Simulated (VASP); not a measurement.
Wanted: the native input for a VASP 6.6.1 run.

```
Task                   : single point
Functional             : PBE
Potentials or basis    : VASP PAW PBE potentials, release 64 (Na_pv, S)
Cutoff                 : 500 eV
k mesh                 : 6 × 6 × 6
Occupations            : gaussian, width 0.05 eV
Spin                   : no spin polarisation
Dipole correction      : no
Further INCAR settings : ALGO = Normal; EDIFF = 1e-06; NBANDS = 17
```

The structure of Na2S lies in POSCAR:

```
Na2S
1.0
    0.0000000000      3.5240400000      3.1324800000
    3.5240400000      0.0000000000      3.1324800000
    3.5240400000      3.5240400000      0.0000000000
Na S
2 1
Direct
    0.2500000000      0.2500000000      0.2500000000
    0.7500000000      0.7500000000      0.7500000000
    0.0000000000      0.0000000000      0.0000000000
```

This cell differs from its parent crystal: strain +0.080 along x and y, -0.040 along z.

One way to write it, as run:

INCAR

```
PREC = Accurate
ENCUT = 500
EDIFF = 1E-6
ISMEAR = 0
SIGMA = 0.05
LREAL = F
LASPH = T
NELM = 120
ALGO = Normal
ISIF = 2
LWAVE = F
LCHARG = T
GGA = PE
LELF = T
LVHAR = T
NBANDS = 17
GGA_COMPAT = F
```

KPOINTS

```
regular mesh
0
Gamma
  6 6 6
```

Potentials or basis: VASP PAW PBE potentials, release 64 (Na_pv, S).

Run with:

```console
$ cat potpaw_PBE.64/Na_pv/POTCAR potpaw_PBE.64/S/POTCAR > POTCAR
$ mpirun -np 1 vasp_std > vasp.out
```

Results of the run:

```json
{
 "Pressure": "-2.3 GPa",
 "Band gap on the k mesh": "2.00 eV"
}
```

Caveat: the cell differs from its parent crystal (strain +0.080 along x and y, -0.040 along z).

Wall time 36 s on 1 thread of Intel Xeon 8259CL (shared host), peak memory 0.17 GiB.
